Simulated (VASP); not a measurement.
# Bi6Te8Se (Cm) in VASP: relaxation of cell and atoms with PBE

Aim: the relaxation of cell and atoms of Bi6Te8Se with PBE.

Everything below comes from runs of VASP 6.6.1. Logs are shortened: lines on timing, memory, paths and dates and some standing lists are left out, and cuts for length are marked.

**1. The cell of the first run**

Symmetry: Cm, No. 8, monoclinic system. Conventional cell: a = 7.548 Å, b = 13.074 Å, c = 10.410 Å, α = 90.00°, β = 103.99°, γ = 90.00°. Bi (site symmetry m) has 6 Te at 3.05 to 3.23 Å within 4.0 Å. Bi (site symmetry 1) has 6 Te at 3.05 to 3.23 Å within 4.0 Å. Bi (site symmetry m) has 5 Te at 3.05 to 3.23 Å and 1 Se at 3.05 Å within 4.0 Å. Bi (site symmetry 1) has 5 Te at 3.05 to 3.23 Å and 1 Se at 3.05 Å within 4.0 Å. Te (site symmetry m) has 6 Bi at 3.23 Å and 11 Te at 4.36 to 4.52 Å and 1 Se at 4.52 Å within 4.6 Å. Within 4.6 Å of Te (site symmetry 1) lie 6 Bi at 3.23 Å and 11 Te at 4.36 to 4.52 Å and 1 Se at 4.52 Å. Within 4.0 Å of Te (site symmetry 1) lie 3 Bi at 3.05 Å and 3 Te at 3.62 Å. Within 4.0 Å of Te (site symmetry m) lie 3 Bi at 3.05 Å and 1 Se at 3.62 Å and 2 Te at 3.62 Å.

**2. Relaxation of cell and atoms, PBE**

The input, INCAR:

```
ALGO = Normal
EDIFF = 1E-6
EDIFFG = -0.01
ENCUT = 600
GGA = PE
IBRION = 2
ISIF = 3
ISMEAR = 0
KPAR = 4
LASPH = True
LCHARG = False
LREAL = False
LWAVE = False
NELM = 80
NSW = 90
PREC = Accurate
SIGMA = 0.03
```

The input, KPOINTS:

```
k-points
0
Gamma
  4 4 4
```

The input, POSCAR:

```
Bi6Te8Se
1.0
    6.5371281500     -3.7742127000      0.0000000000
    0.0000000000     -7.5484254000      0.0000000000
    2.1790427200     -1.2580709000    -10.1009675900
Bi Te Se
6 8 1
Direct
    0.0666666700      0.6666666700      0.8000000000
    0.7333333300      0.3333333300      0.8000000000
    0.4000000000      0.0000000000      0.8000000000
    0.2666666700      0.6666666700      0.2000000000
    0.9333333300      0.3333333300      0.2000000000
    0.6000000000      0.0000000000      0.2000000000
    0.6666666700      0.6666666700      0.0000000000
    0.3333333300      0.3333333300      0.0000000000
    0.0000000000      0.0000000000      0.0000000000
    0.5428333300      0.3333333300      0.3715000000
    0.2095000000      0.0000000000      0.3715000000
    0.4571666700      0.6666666700      0.6285000000
    0.1238333300      0.3333333300      0.6285000000
    0.7905000000      0.0000000000      0.6285000000
    0.8761666700      0.6666666700      0.3715000000
```

Potentials or basis: VASP PAW PBE potentials, release 64 (Bi_d, Te, Se).

Run with:

```sh
$ cat potpaw_PBE.64/Bi_d/POTCAR potpaw_PBE.64/Te/POTCAR potpaw_PBE.64/Se/POTCAR > POTCAR
$ mpirun -np 4 vasp_std > vasp.out
```

OUTCAR:

```text
EDIFF = 1E-6
   EDIFFG = -0.01
   ENCUT = 600
   GGA = PE
   IBRION = 2
   ISIF = 3
   ISMEAR = 0
   LASPH = True
   LREAL = False
   NELM = 80
   NSW = 90
   PREC = Accurate

 ion  position               nearest neighbor table
   1  0.067  0.667  0.800-  12 3.05  14 3.05  13 3.05   9 3.23   7 3.23   8 3.23
   2  0.733  0.333  0.800-  14 3.05  13 3.05  12 3.05   8 3.23   9 3.23   7 3.23
   3  0.400  0.000  0.800-  12 3.05  14 3.05  13 3.05   8 3.23   9 3.23   7 3.23
   4  0.267  0.667  0.200-  11 3.05  15 3.05  10 3.05   7 3.23   9 3.23   8 3.23
   5  0.933  0.333  0.200-  10 3.05  11 3.05  15 3.05   9 3.23   8 3.23   7 3.23
   6  0.600  0.000  0.200-  10 3.05  11 3.05  15 3.05   7 3.23   9 3.23   8 3.23
   7  0.667  0.667  0.000-   6 3.23   4 3.23   1 3.23   5 3.23   3 3.23   2 3.23
   8  0.333  0.333  0.000-   3 3.23   2 3.23   5 3.23   6 3.23   1 3.23   4 3.23
   9  0.000  0.000  0.000-   5 3.23   1 3.23   3 3.23   6 3.23   2 3.23   4 3.23
  10  0.543  0.333  0.371-   6 3.05   5 3.05   4 3.05  13 3.62  14 3.62  12 3.62
  11  0.209  0.000  0.371-   4 3.05   6 3.05   5 3.05  13 3.62  14 3.62  12 3.62
  12  0.457  0.667  0.629-   3 3.05   1 3.05   2 3.05  11 3.62  10 3.62
  13  0.124  0.333  0.629-   2 3.05   3 3.05   1 3.05  11 3.62  10 3.62
  14  0.791  0.000  0.629-   2 3.05   3 3.05   1 3.05  11 3.62  10 3.62
  15  0.876  0.667  0.371-   4 3.05   6 3.05   5 3.05

  LATTYP: Found a base centered monoclinic cell.
 ALAT       =     7.5484253957
 B/A-ratio  =     1.7320508082
 C/A-ratio  =     1.3790473078
 COS(beta)  =    -0.2417127620

  Lattice vectors:

 A1 = (  -6.5371281500,  -3.7742127000,   0.0000000000)
 A2 = (   0.0000000000,   7.5484254000,   0.0000000000)
 A3 = (   2.1790427200,  -1.2580709000, -10.1009675900)

Analysis of symmetry for initial positions (statically):
=====================================================================
 Subroutine PRICEL returns:
 Original cell was already a primitive cell.

 Routine SETGRP: Setting up the symmetry group for a
 base centered monoclinic supercell.

 Subroutine GETGRP returns: Found  2 space group operations
 (whereof  1 operations were pure point group operations)
 out of a pool of  4 trial point group operations.

The static configuration has the point symmetry C_1 .
 The point group associated with its full space group is C_1h.

Analysis of symmetry for dynamics (positions and initial velocities):
=====================================================================
 Subroutine PRICEL returns:
 Original cell was already a primitive cell.

 Routine SETGRP: Setting up the symmetry group for a
 base centered monoclinic supercell.

 Subroutine GETGRP returns: Found  2 space group operations
 (whereof  1 operations were pure point group operations)
 out of a pool of  4 trial point group operations.

The dynamic configuration has the point symmetry C_1 .
 The point group associated with its full space group is C_1h.

 Subroutine INISYM returns: Found  2 space group operations
 (whereof  1 operations are pure point group operations),
 and found     1 'primitive' translations

----------------------------------------------------------------------------------------

                                     Primitive cell

  volume of cell :     498.4325

  direct lattice vectors                    reciprocal lattice vectors
     6.537128150 -3.774212700  0.000000000     0.152972372  0.000000000  0.033000139
     0.000000000 -7.548425400  0.000000000    -0.076486186 -0.132477960 -0.000000000
     2.179042720 -1.258070900-10.100967590     0.000000000  0.000000000 -0.099000417

  length of vectors
     7.548425396  7.548425400 10.409635720     0.156491392  0.152972372  0.099000417

  position of ions in fractional coordinates (direct lattice)
     0.066666670  0.666666670  0.800000000
     0.733333330  0.333333330  0.800000000
     0.400000000  1.000000000  0.800000000
     0.266666670  0.666666670  0.200000000
     0.933333330  0.333333330  0.200000000
     0.600000000  1.000000000  0.200000000
     0.666666670  0.666666670  0.000000000
     0.333333330  0.333333330  0.000000000
     0.000000000  0.000000000  0.000000000
     0.542833330  0.333333330  0.371500000
     0.209500000  1.000000000  0.371500000
[... 41 lines left out ...]
  Shift w.r.t. Gamma in fractional coordinates (k-lattice)
     0.000000000  0.000000000  0.000000000

 Subroutine IBZKPT returns following result:
 ===========================================

 Found     24 irreducible k-points:

 Following reciprocal coordinates:
            Coordinates               Weight
  0.000000  0.000000  0.000000      1.000000
  0.250000  0.000000  0.000000      4.000000
  0.500000  0.000000  0.000000      2.000000
 -0.000000  0.250000 -0.000000      2.000000
  0.500000  0.250000  0.000000      2.000000
 -0.250000  0.250000  0.000000      4.000000
[... 16 lines left out ...]
 -0.250000  0.250000  0.500000      4.000000
 -0.000000  0.500000  0.500000      1.000000
   k-points           NKPTS =     24   k-points in BZ     NKDIM =     24   number of bands    NBANDS=     86
   number of dos      NEDOS =    301   number of ions     NIONS =     15
   total plane-waves  NPLWV = 302400
   dimension x,y,z NGX =    60 NGY =   60 NGZ =   84
   dimension x,y,z NGXF=   120 NGYF=  120 NGZF=  168
   ions per type =               6   8   1
   NGX,Y,Z   is equivalent  to a cutoff of  13.21, 13.21, 13.42 a.u.
   NGXF,Y,Z  is equivalent  to a cutoff of  26.43, 26.43, 26.83 a.u.
 SYSTEM =  unknown system
   PREC   = accura    normal or accurate (medium, high low for compatibility)
   ISTART =      0    job   : 0-new  1-cont  2-samecut
   ICHARG =      2    charge: 1-file 2-atom 10-const
   ISPIN  =      1    spin polarized calculation?
   LNONCOLLINEAR =      F non collinear calculations
   LSORBIT =      F    spin-orbit coupling
   LASPH  =      T    aspherical Exc in radial PAW
   ENCUT  =  600.0 eV  44.10 Ry    6.64 a.u.  15.08 15.08 20.79*2*pi/ulx,y,z
   NELM   =     80;   NELMIN=  2; NELMDL= -5     # of ELM steps
   EDIFF  = 0.1E-05   stopping-criterion for ELM
   LREAL  =      F    real-space projection
   EDIFFG = -.1E-01   stopping-criterion for IOM
   NSW    =     90    number of steps for IOM
   IBRION =      2    ionic relax: 0-MD 1-quasi-New 2-CG
   NFREE  =      1    steps in history (QN), initial steepest desc. (CG)
   ISIF   =      3    stress and relaxation
   ISYM   =      2    0-nonsym 1-usesym 2-fastsym
   POTIM  = 0.5000    time-step for ionic-motion
   TEBEG  =    0.0;   TEEND  =   0.0 temperature during run
   PSTRESS=    0.0 pullay stress
   NELECT =     144.0000    total number of electrons
   NUPDOWN=      -1.0000    fix difference up-down
   EMIN   =  10.00;   EMAX   =-10.00  energy-range for DOS
   EFERMI =   0.00;   METHOD = LEGACY
   ISMEAR =     0;   SIGMA  =   0.03  broadening in eV -4-tet -1-fermi 0-gaus
   EFERMI_NEDOS =   21; number of points for ismear=-14 and -15
   IALGO  =     38    algorithm
   IMIX   =      4    mixing-type and parameters
     AMIX     =   0.40;   BMIX     =  1.00
     AMIX_MAG =   1.60;   BMIX_MAG =  1.00
  volume/ion in A,a.u.               =      33.23       224.24
  Fermi-wavevector in a.u.,A,eV,Ry     =   1.082248  2.045153 15.935976  1.171261
  Thomas-Fermi vector in A             =   2.218285
   LORBIT       =      0    0 simple, 1 ext, 2 COOP (PROOUT), +10 PAW based schemes
   GGA     = PE    functional components
   LHFCALC =     F    Hartree Fock is set to
   AEXX    =    0.0000 exact exchange contribution
   IVDW    =     0    specifies the selected vdW correction
   LEPSILON=     F    determine dielectric tensor
   LRPA    =     F    only Hartree local field effects (RPA)
 conjugate gradient relaxation of ions
 non-spin polarized calculation
 Gauss-broadening in eV      SIGMA  =   0.03
  energy-cutoff  :      600.00
  volume of cell :      498.43
 maximum number of plane-waves:     16665
   NGX = 31   NGY = 31   NGZ = 41

--------------------------------------- Ionic step        1  -------------------------------------------

 number of electron     143.9999998 magnetization

 Free energy of the ion-electron system (eV)
  ---------------------------------------------------
  ext. energy  EPLUGINS =         0.00000000
  ---------------------------------------------------
  free energy    TOTEN  =       -55.34508958 eV

  energy without entropy =      -55.34508958  energy(sigma->0) =      -55.34508958

------------------------ aborting loop because EDIFF is reached ----------------------------------------

  FORCE on cell =-STRESS in cart. coord.  units (eV):
  Direction    XX          YY          ZZ          XY          YZ          ZX
  --------------------------------------------------------------------------------------
  -------------------------------------------------------------------------------------
  Total        6.4347989      6.4265756      5.9851653     -0.0071215     -0.0051713      0.0089571
  in kB       20.6842232     20.6577902     19.2389067     -0.0228917     -0.0166227      0.0287920
  external PRESSURE =      20.1936401 kB  Pullay stress =       0.0000000 kB
[... 128 lines left out ...]
  FREE ENERGIE OF THE ION-ELECTRON SYSTEM (eV)
  ---------------------------------------------------
  free  energy   TOTEN  =       -55.5261099236 eV

  energy  without entropy=      -55.5261099236  energy(sigma->0) =      -55.52610992

[... ionic steps 4 to 31 ...]

--------------------------------------- Ionic step       32  -------------------------------------------

 number of electron     143.9999995 magnetization

------------------------ aborting loop because EDIFF is reached ----------------------------------------
[... 93 lines left out ...]
--------------------------------------- Ionic step       34  -------------------------------------------

 number of electron     143.9999995 magnetization

 Free energy of the ion-electron system (eV)
  ---------------------------------------------------
  ext. energy  EPLUGINS =         0.00000000
  ---------------------------------------------------
  free energy    TOTEN  =       -55.72891160 eV

  energy without entropy =      -55.72891160  energy(sigma->0) =      -55.72891160

 E-fermi :   5.0140     XC(G=0):  -8.9277

 val. band max:        4.8842539279   @ k =   0.0000   0.0000   0.0000
 cond. band min:       5.4481819987   @ k =   0.0000   0.0000   0.0000
 fundamental gap:      0.5639280708
 Fermi energy:         5.0139569915

 k-point     1 :       0.0000    0.0000    0.0000
  band No.  band energies     occupation
      1     -18.0510      2.00000
      2     -18.0448      2.00000
      3     -18.0441      2.00000
      4     -18.0382      2.00000
      5     -18.0380      2.00000
      6     -18.0371      2.00000
[... 2077 lines left out ...]
     83       7.6048      0.00000
     84       7.9449      0.00000
 [bands above 84 left out]

------------------------ aborting loop because EDIFF is reached ----------------------------------------

  FORCE on cell =-STRESS in cart. coord.  units (eV):
  Direction    XX          YY          ZZ          XY          YZ          ZX
  --------------------------------------------------------------------------------------
  -------------------------------------------------------------------------------------
  Total        0.0277886      0.0206158      0.0274535     -0.0062118     -0.0070267      0.0121706
  in kB        0.0823015      0.0610578      0.0813090     -0.0183976     -0.0208110      0.0360456
  external PRESSURE =       0.0748894 kB  Pullay stress =       0.0000000 kB
[... 30 lines left out ...]
  FREE ENERGIE OF THE ION-ELECTRON SYSTEM (eV)
  ---------------------------------------------------
  free  energy   TOTEN  =       -55.7289116009 eV

  energy  without entropy=      -55.7289116009  energy(sigma->0) =      -55.72891160

 reached required accuracy - stopping structural energy minimisation
```

Wall time 1.6 h (4 MPI ranks of Intel Xeon 6975P-C (Granite Rapids), shared host); peak memory 1.4 GiB.

What came out:

```
Free energy                           : -55.7289 eV
Relaxed volume                        : 36.06 Å³/atom
Relaxed cell                          : a = 7.652 Å, b = 7.652 Å, c = 10.967 Å, α = 83.33°, β = 76.58°, γ = 60.00°
Space group after relaxing (to 0.1 Å) : Cm (No. 8)
Energy gained by relaxing             : 25.6 meV/atom
Ionic steps                           : 34
Pressure after relaxing               : 0.0 GPa
Largest force after relaxing          : 0.010 eV/Å
Band gap on the k mesh                : 0.56 eV
```

Forces in eV/Å, atoms in the order of the input:
```
Bi   0.000  0.000 -0.006
Bi   0.000  0.001  0.005
Bi   0.000 -0.001  0.005
Bi   0.008 -0.005  0.001
Bi  -0.002  0.008  0.001
Bi  -0.008 -0.003  0.001
Te   0.009 -0.005  0.000
Te  -0.007 -0.004  0.000
Te   0.000  0.008  0.000
Te   0.000  0.001  0.005
Te  -0.001  0.000  0.005
Te   0.001 -0.001 -0.006
Te  -0.001  0.000 -0.005
Te  -0.001  0.000 -0.005
Se   0.000  0.000 -0.002
```

Step by step:
```
step  energy change (eV)  largest force (eV/Å)  pressure (GPa)  volume (Å³)
   1              0.0000                0.9116            2.02       498.43
   2             -0.1693                0.9426           -0.94       529.26
   3             -0.1810                0.9353           -0.38       522.68
   4             -0.2607                0.6716           -0.24       523.24
   5             -0.3078                0.2061            0.04       524.07
   6             -0.3213                0.1446           -0.03       524.99
   7             -0.3316                0.1458           -0.16       526.77
   8             -0.3399                0.1359            0.25       523.29
   9             -0.3400                0.1350            0.28       523.02
  10             -0.3478                0.0926            0.21       524.42
  11             -0.3585                0.1151            0.05       527.96
  12             -0.3592                0.1285            0.01       529.11
  13             -0.3655                0.0840            0.02       530.41
  14             -0.3716                0.0800            0.05       532.78
  15             -0.3721                0.1072            0.07       533.67
  16             -0.3758                0.0768           -0.13       537.01
  17             -0.3760                0.0696           -0.18       537.88
  18             -0.3790                0.0500           -0.09       537.50
  19             -0.3803                0.0453            0.01       537.11
  20             -0.3804                0.0506            0.04       537.00
  21             -0.3812                0.0335            0.02       537.49
  22             -0.3820                0.0468           -0.01       538.35
  23             -0.3821                0.0528           -0.02       538.64
  24             -0.3828                0.0292            0.02       538.65
  25             -0.3829                0.0225            0.05       538.66
  26             -0.3832                0.0221           -0.04       540.11
  27             -0.3832                0.0211           -0.02       539.90
  28             -0.3834                0.0155            0.00       539.95
  29             -0.3834                0.0219            0.01       539.98
  30             -0.3836                0.0151            0.00       540.34
  31             -0.3837                0.0197           -0.02       540.92
  32             -0.3838                0.0129            0.01       540.82
  33             -0.3838                0.0135            0.01       540.80
  34             -0.3838                0.0099            0.01       540.96
```

Final structure:
```
CELL_PARAMETERS angstrom
6.62701 -3.82611 0.00167
0.00006 -7.65211 0.00084
2.20713 -1.27428 -10.66718
ATOMIC_POSITIONS crystal
Bi 0.06375 0.66667 0.80831
Bi 0.73076 0.33325 0.80743
Bi 0.39735 0.00008 0.80743
Bi 0.26136 0.66667 0.19566
Bi 0.93530 0.33951 0.19549
Bi 0.60815 0.99382 0.19549
Te 0.66157 0.66667 0.00184
Te 0.33692 0.32896 0.00257
Te 0.99921 0.00438 0.00257
Te 0.54801 0.33321 0.35697
Te 0.21455 0.00012 0.35697
Te 0.45069 0.66667 0.64525
Te 0.11715 0.33576 0.64520
Te 0.78624 0.99758 0.64520
Se 0.88899 0.66667 0.33366
```

Caveat: spin-orbit coupling is left out, which moves the levels of the heavy elements; this functional lacks dispersion, which binds the layers, so the pressure and a relaxed spacing across them are unreliable.
